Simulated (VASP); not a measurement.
# AlGaN2 (Pmm2) in VASP: further runs

AlGaN2 is run at these levels: LDA; tasks: single point.

Program: VASP 6.6.1. These are calculated values, not measurements. Logs are shortened: lines on timing, memory, paths and dates and some standing lists are left out, and cuts for length are marked.

## Step 1: The cell of the first run

Symmetry: Pmm2, No. 25, orthorhombic system. Conventional cell: a = 2.928 Å, b = 3.098 Å, c = 4.534 Å, α = 90.00°, β = 90.00°, γ = 90.00°. Al (site symmetry mm2) has 4 N at 1.85 to 1.87 Å within 2.5 Å. Ga (site symmetry mm2) has 4 N at 1.90 to 1.92 Å within 2.5 Å. Within 2.5 Å of N (site symmetry mm2) lie 2 Al at 1.87 Å and 2 Ga at 1.90 Å. Within 2.5 Å of N (site symmetry mm2) lie 2 Al at 1.85 Å and 2 Ga at 1.92 Å.

## Step 2: Single point, LDA (uniaxial strain along a: -6.0 %, then relaxed in part)

File INCAR:

```
SYSTEM = AlGaN2
PREC = Accurate
ENCUT = 520
EDIFF = 1E-6
ISMEAR = 0
SIGMA = 0.02
LREAL = .FALSE.
LASPH = .TRUE.
NELM = 100
ALGO = Normal
ISIF = 2
LWAVE = .FALSE.
LCHARG = .FALSE.
GGA = CA
NBANDS = 21
```

File KPOINTS:

```
regular mesh
0
G
  8 8 6
  0 0 0
```

File POSCAR:

```
AlGaN2
1.0
    2.9283692789      0.0000000000      0.0000000000
    0.0000000000      3.0983044896      0.0000000000
    0.0000000000      0.0000000000      4.5341941337
Al Ga N
1 1 2
Direct
    0.5000000000      0.5000000000      0.5038500371
    0.0000000000      0.0000000000      0.0047776745
    0.5000000000      0.0000000000      0.7365353678
    0.0000000000      0.5000000000      0.2548369205
```

Potentials or basis: VASP PAW LDA potentials, release 64 (Al, Ga_d, N).

The run is started by

```
$ cat potpaw_LDA.64/Al/POTCAR potpaw_LDA.64/Ga_d/POTCAR potpaw_LDA.64/N/POTCAR > POTCAR
$ mpirun -np 1 vasp_std > vasp.out
```

OUTCAR:

```text
SYSTEM = AlGaN2
   PREC = Accurate
   ENCUT = 520
   EDIFF = 1E-6
   ISMEAR = 0
   LREAL = .FALSE.
   LASPH = .TRUE.
   NELM = 100
   ISIF = 2
   GGA = CA

 ion  position               nearest neighbor table
   1  0.500  0.500  0.504-   4 1.85   4 1.85   3 1.87   3 1.87   2 3.11   2 3.11   2 3.11   2 3.11
                             2 3.11   2 3.11   2 3.11   2 3.11
   2  0.000  0.000  0.005-   3 1.90   3 1.90   4 1.92   4 1.92   1 3.11   1 3.11   1 3.11   1 3.11
                             1 3.11   1 3.11   1 3.11   1 3.11
   3  0.500  0.000  0.737-   1 1.87   1 1.87   2 1.90   2 1.90
   4  0.000  0.500  0.255-   1 1.85   1 1.85   2 1.92   2 1.92

  LATTYP: Found a simple orthorhombic cell.
 ALAT       =     2.9283692789
 B/A-ratio  =     1.0580306630
 C/A-ratio  =     1.5483682903

  Lattice vectors:

 A1 = (   2.9283692789,   0.0000000000,   0.0000000000)
 A2 = (   0.0000000000,   3.0983044896,   0.0000000000)
 A3 = (   0.0000000000,   0.0000000000,   4.5341941337)

Analysis of symmetry for initial positions (statically):
=====================================================================
 Subroutine PRICEL returns:
 Original cell was already a primitive cell.

 Routine SETGRP: Setting up the symmetry group for a
 simple orthorhombic supercell.

 Subroutine GETGRP returns: Found  4 space group operations
 (whereof  4 operations were pure point group operations)
 out of a pool of  8 trial point group operations.

The static configuration has the point symmetry C_2v.

Analysis of symmetry for dynamics (positions and initial velocities):
=====================================================================
 Subroutine PRICEL returns:
 Original cell was already a primitive cell.

 Routine SETGRP: Setting up the symmetry group for a
 simple orthorhombic supercell.

 Subroutine GETGRP returns: Found  4 space group operations
 (whereof  4 operations were pure point group operations)
 out of a pool of  8 trial point group operations.

The dynamic configuration has the point symmetry C_2v.

 Subroutine INISYM returns: Found  4 space group operations
 (whereof  4 operations are pure point group operations),
 and found     1 'primitive' translations

----------------------------------------------------------------------------------------

                                     Primitive cell

  volume of cell :      41.1387

  direct lattice vectors                    reciprocal lattice vectors
     2.928369279  0.000000000  0.000000000     0.341486986  0.000000000  0.000000000
     0.000000000  3.098304490  0.000000000     0.000000000  0.322757174  0.000000000
     0.000000000  0.000000000  4.534194134     0.000000000  0.000000000  0.220546357

  length of vectors
     2.928369279  3.098304490  4.534194134     0.341486986  0.322757174  0.220546357

  position of ions in fractional coordinates (direct lattice)
     0.500000000  0.500000000  0.503850037
     0.000000000  0.000000000  0.004777674
     0.500000000  0.000000000  0.736535368
     0.000000000  0.500000000  0.254836920

  ion indices of the primitive-cell ions
   primitive index   ion index
                 1           1
                 2           2
                 3           3
                 4           4

----------------------------------------------------------------------------------------

 KPOINTS: regular mesh

Automatic generation of k-mesh.
 Grid dimensions read from file:
 generate k-points for:    8    8    6

 Generating k-lattice:

  Cartesian coordinates                     Fractional coordinates (reciprocal lattice)
     0.042685873  0.000000000  0.000000000     0.125000000  0.000000000  0.000000000
     0.000000000  0.040344647  0.000000000     0.000000000  0.125000000  0.000000000
     0.000000000  0.000000000  0.036757726     0.000000000  0.000000000  0.166666667

  Length of vectors
     0.042685873  0.040344647  0.036757726

  Shift w.r.t. Gamma in fractional coordinates (k-lattice)
     0.000000000  0.000000000  0.000000000

 Subroutine IBZKPT returns following result:
 ===========================================

 Found    100 irreducible k-points:

 Following reciprocal coordinates:
            Coordinates               Weight
  0.000000  0.000000  0.000000      1.000000
  0.125000  0.000000  0.000000      2.000000
  0.250000  0.000000  0.000000      2.000000
  0.375000  0.000000  0.000000      2.000000
  0.500000  0.000000  0.000000      1.000000
  0.000000  0.125000  0.000000      2.000000
[... 16 lines left out ...]
  0.250000  0.500000  0.000000      2.000000
  0.375000  0.500000  0.000000      2.000000
 [... further k-points ...]
   k-points           NKPTS =    100   k-points in BZ     NKDIM =    100   number of bands    NBANDS=     21
   number of dos      NEDOS =    301   number of ions     NIONS =      4
   total plane-waves  NPLWV =  20736
   dimension x,y,z NGX =    24 NGY =   24 NGZ =   36
   dimension x,y,z NGXF=    48 NGYF=   48 NGZF=   72
   ions per type =               1   1   2
   NGX,Y,Z   is equivalent  to a cutoff of  13.62, 12.88, 13.20 a.u.
   NGXF,Y,Z  is equivalent  to a cutoff of  27.25, 25.76, 26.40 a.u.
 SYSTEM =  AlGaN2
   PREC   = accura    normal or accurate (medium, high low for compatibility)
   ISTART =      0    job   : 0-new  1-cont  2-samecut
   ICHARG =      2    charge: 1-file 2-atom 10-const
   ISPIN  =      1    spin polarized calculation?
   LNONCOLLINEAR =      F non collinear calculations
   LSORBIT =      F    spin-orbit coupling
   LASPH  =      T    aspherical Exc in radial PAW
   ENCUT  =  520.0 eV  38.22 Ry    6.18 a.u.   5.44  5.76  8.43*2*pi/ulx,y,z
   NELM   =    100;   NELMIN=  2; NELMDL= -5     # of ELM steps
   EDIFF  = 0.1E-05   stopping-criterion for ELM
   LREAL  =      F    real-space projection
   EDIFFG = 0.1E-04   stopping-criterion for IOM
   NSW    =      0    number of steps for IOM
   IBRION =     -1    ionic relax: 0-MD 1-quasi-New 2-CG
   NFREE  =      0    steps in history (QN), initial steepest desc. (CG)
   ISIF   =      2    stress and relaxation
   ISYM   =      2    0-nonsym 1-usesym 2-fastsym
   POTIM  = 0.5000    time-step for ionic-motion
   TEBEG  =    0.0;   TEEND  =   0.0 temperature during run
   PSTRESS=    0.0 pullay stress
   NELECT =      26.0000    total number of electrons
   NUPDOWN=      -1.0000    fix difference up-down
   EMIN   =  10.00;   EMAX   =-10.00  energy-range for DOS
   EFERMI =   0.00;   METHOD = LEGACY
   ISMEAR =     0;   SIGMA  =   0.02  broadening in eV -4-tet -1-fermi 0-gaus
   EFERMI_NEDOS =   21; number of points for ismear=-14 and -15
   IALGO  =     38    algorithm
   IMIX   =      4    mixing-type and parameters
     AMIX     =   0.40;   BMIX     =  1.00
     AMIX_MAG =   1.60;   BMIX_MAG =  1.00
  volume/ion in A,a.u.               =      10.28        69.40
  Fermi-wavevector in a.u.,A,eV,Ry     =   1.404912  2.654900 26.854894  1.973779
  Thomas-Fermi vector in A             =   2.527426
   LORBIT       =      0    0 simple, 1 ext, 2 COOP (PROOUT), +10 PAW based schemes
   GGA     = CA    functional components
   LHFCALC =     F    Hartree Fock is set to
   AEXX    =    0.0000 exact exchange contribution
   IVDW    =     0    specifies the selected vdW correction
   LEPSILON=     F    determine dielectric tensor
   LRPA    =     F    only Hartree local field effects (RPA)
 non-spin polarized calculation
 Gauss-broadening in eV      SIGMA  =   0.02
  energy-cutoff  :      520.00
  volume of cell :       41.14
 maximum number of plane-waves:      1124
 NGX is ok and might be reduce to    24
   NGX = 11   NGY = 11   NGZ = 17

 number of electron      25.9999997 magnetization

 Free energy of the ion-electron system (eV)
  ---------------------------------------------------
  ext. energy  EPLUGINS =         0.00000000
  ---------------------------------------------------
  free energy    TOTEN  =       -30.13986509 eV

  energy without entropy =      -30.13986509  energy(sigma->0) =      -30.13986509

 E-fermi :   6.5258     XC(G=0): -12.0180

 val. band max:        6.4308078080   @ k =   0.0000   0.0000   0.0000
 cond. band min:       9.1323523681   @ k =   0.5000   0.5000   0.0000
 fundamental gap:      2.7015445602
 Fermi energy:         6.5258019509

 k-point     1 :       0.0000    0.0000    0.0000
  band No.  band energies     occupation
      1      -9.7785      2.00000
      2      -8.2334      2.00000
      3      -7.0679      2.00000
      4      -7.0554      2.00000
      5      -7.0357      2.00000
      6      -6.8393      2.00000
[... 13 lines left out ...]
     20      18.4160      0.00000
     21      21.4010      0.00000

 k-point     2 :       0.1250    0.0000    0.0000
  band No.  band energies     occupation
      1      -9.6135      2.00000
      2      -8.2240      2.00000
      3      -7.0837      2.00000
      4      -7.0634      2.00000
      5      -6.9990      2.00000
      6      -6.8580      2.00000
[... 13 lines left out ...]
     20      18.3219      0.00000
     21      20.9508      0.00000

 k-point     3 :       0.2500    0.0000    0.0000
  band No.  band energies     occupation
      1      -9.1768      2.00000
      2      -8.2141      2.00000
      3      -7.0872      2.00000
      4      -7.0524      2.00000
      5      -6.9025      2.00000
      6      -6.8890      2.00000
[... 13 lines left out ...]
     20      17.9557      0.00000
     21      19.8973      0.00000
[... 457 lines left out ...]
 k-point    23 :       0.2500    0.5000    0.0000
  band No.  band energies     occupation
      1      -8.2754      2.00000
      2      -8.2361      2.00000
      3      -7.0309      2.00000
      4      -7.0178      2.00000
      5      -6.9463      2.00000
      6      -5.9463      2.00000
[... 13 lines left out ...]
     20      20.0595      0.00000
     21      20.1795      0.00000

 k-point    24 :       0.3750    0.5000    0.0000
  band No.  band energies     occupation
      1      -8.1887      2.00000
      2      -8.1185      2.00000
      3      -7.1015      2.00000
      4      -6.9152      2.00000
      5      -6.9032      2.00000
      6      -5.5336      2.00000
[... 13 lines left out ...]
     20      20.1112      0.00000
     21      20.4115      0.00000

 [... further k-points ...]

------------------------ aborting loop because EDIFF is reached ----------------------------------------

  FORCE on cell =-STRESS in cart. coord.  units (eV):
  Direction    XX          YY          ZZ          XY          YZ          ZX
  --------------------------------------------------------------------------------------
  -------------------------------------------------------------------------------------
  Total        5.8100949      0.2274892      0.2820262      0.0000000      0.0000000      0.0000000
  in kB      226.2787456      8.8597477     10.9837344      0.0000000      0.0000000      0.0000000
  external PRESSURE =      82.0407426 kB  Pullay stress =       0.0000000 kB

 VOLUME and BASIS-vectors are now :
 -----------------------------------------------------------------------------
  energy-cutoff  :      520.00
  volume of cell :       41.14
      direct lattice vectors                 reciprocal lattice vectors
     2.928369279  0.000000000  0.000000000     0.341486986  0.000000000  0.000000000
     0.000000000  3.098304490  0.000000000     0.000000000  0.322757174  0.000000000
     0.000000000  0.000000000  4.534194134     0.000000000  0.000000000  0.220546357

 POSITION                                       TOTAL-FORCE (eV/Angst)
 -----------------------------------------------------------------------------------
      1.46418      1.54915      2.28455         0.000000      0.000000      0.015181
      0.00000      0.00000      0.02166         0.000000      0.000000      0.011228
      1.46418      0.00000      3.33959         0.000000      0.000000     -0.045477
      0.00000      1.54915      1.15548         0.000000      0.000000      0.019067
 -----------------------------------------------------------------------------------
    total drift:                                0.000000      0.000000     -0.000296

  FREE ENERGIE OF THE ION-ELECTRON SYSTEM (eV)
  ---------------------------------------------------
  free  energy   TOTEN  =       -30.1398650880 eV

  energy  without entropy=      -30.1398650880  energy(sigma->0) =      -30.13986509
```

Run time: 94 s. Hardware: 1 thread of Intel Xeon 8259CL, shared host; peak memory 0.2 GiB.

What came out:

```yaml
Free_energy: -30.1399 eV
Pressure: 8.2 GPa
Largest_force: 0.045 eV/Å
Band_gap_on_the_k_mesh: 2.70 eV (least direct gap 2.82 eV)
```

Forces on the atoms (eV/Å):
```
Al   0.000  0.000  0.015
Ga   0.000  0.000  0.011
N    0.000  0.000 -0.045
N    0.000  0.000  0.019
```

Stress tensor (GPa, compression positive):
```
22.63  0.00  0.00
 0.00  0.89  0.00
 0.00  0.00  1.10
```

Levels at points of the mesh, in eV from the valence-band top:
```csv
k point,band 9,band 10,band 11,band 12,band 13,band 14,band 15,band 16,band 17,band 18
"(0.00, 0.00, 0.00)",-2.94,-2.04,-0.85,-0.54,0.00,2.82,3.29,8.26,10.39,11.40
"(0.50, 0.00, 0.00)",-5.10,-3.66,-3.64,-1.35,-1.10,6.91,7.12,7.90,8.31,9.19
"(0.00, 0.50, 0.00)",-5.19,-3.92,-3.85,-0.86,-0.51,7.06,7.21,8.85,9.16,9.57
"(0.50, 0.50, 0.00)",-5.34,-3.03,-3.01,-2.96,-2.94,2.70,2.74,5.74,8.26,12.58
"(0.00, 0.00, 0.50)",-3.31,-2.17,-1.57,-1.43,-0.79,4.87,4.98,7.99,9.69,10.66
"(0.50, 0.00, 0.50)",-6.85,-1.55,-1.38,-1.34,-1.00,4.87,6.23,8.90,9.21,9.80
"(0.00, 0.50, 0.50)",-7.06,-1.56,-1.39,-0.84,-0.41,5.15,6.44,9.03,9.13,10.15
"(0.50, 0.50, 0.50)",-4.81,-4.62,-3.84,-3.84,-3.81,5.33,5.51,8.82,9.98,10.11
```

Caveat: the cell differs from its parent crystal (uniaxial strain along a: -6.0 %, then relaxed in part); the stress differs along the axes, from 1 to 23 GPa. A k mesh can miss the band edges.

(Continued in part 2 of 2.)
